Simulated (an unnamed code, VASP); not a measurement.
## Two plane-wave programs on BAs

```
B As
1.0
     0.00000    2.36599    2.36599
     2.36599    0.00000    2.36599
     2.36599    2.36599    0.00000
B As
1 1
Direct
  0.00000 0.00000 0.00000
  0.25000 0.25000 0.25000
```

Alike in both runs: functional LDA; k mesh 8 × 8 × 8; occupations gaussian, width 0.02 eV; no spin polarisation.

The unnamed code relaxed the structure, and its values are those at the end. VASP's run is a single point on that final structure, the one shown.

|  | VASP | unnamed code |
| --- | --- | --- |
| version | VASP 6.6.1 | unnamed code |
| potentials or method | VASP PAW LDA potentials, release 64 (B, As), cutoff 500 eV | scalar-relativistic, plane waves, PAW |
| valence electrons in the cell | 8 | 18 |

```tsv
	VASP	unnamed code	unnamed code less VASP
gap on the k mesh at the Fermi level (eV)	1.11	1.12	+0.009
least direct gap on the mesh (eV)	3.29	3.29	+0.003
pressure (GPa)	1.0	0.0	-1.00
```

LDA's correlation is that of Perdew and Zunger in VASP and of Perdew and Wang (1992) in the unnamed code. VASP's potentials hold 8 valence electrons a cell and the unnamed code's 18, so a difference there can come from the potentials and not from the codes.

Cost of the runs:

|  | unnamed code | VASP |
| --- | --- | --- |
| wall time | 2.8 s | not given |
| run on | 4 threads | 1 core |
| processor | Intel Xeon Platinum 8259CL (Skylake/Cascade Lake) | Intel Xeon Platinum 8559C (Emerald Rapids) |
| launch command | `dft run input.yaml --threads 4 --pin off --max-ram 10240MiB --backend cpu --events-out ev --progress --plain --runs-dir out` | `mpirun -np 1 vasp_std > vasp.out` |

Each time is that of a single run on a host shared with other jobs, which can slow it. The unnamed code's time covers its whole relaxation, of 5 steps. The unnamed code was a development build. These times show the scale of the cost.
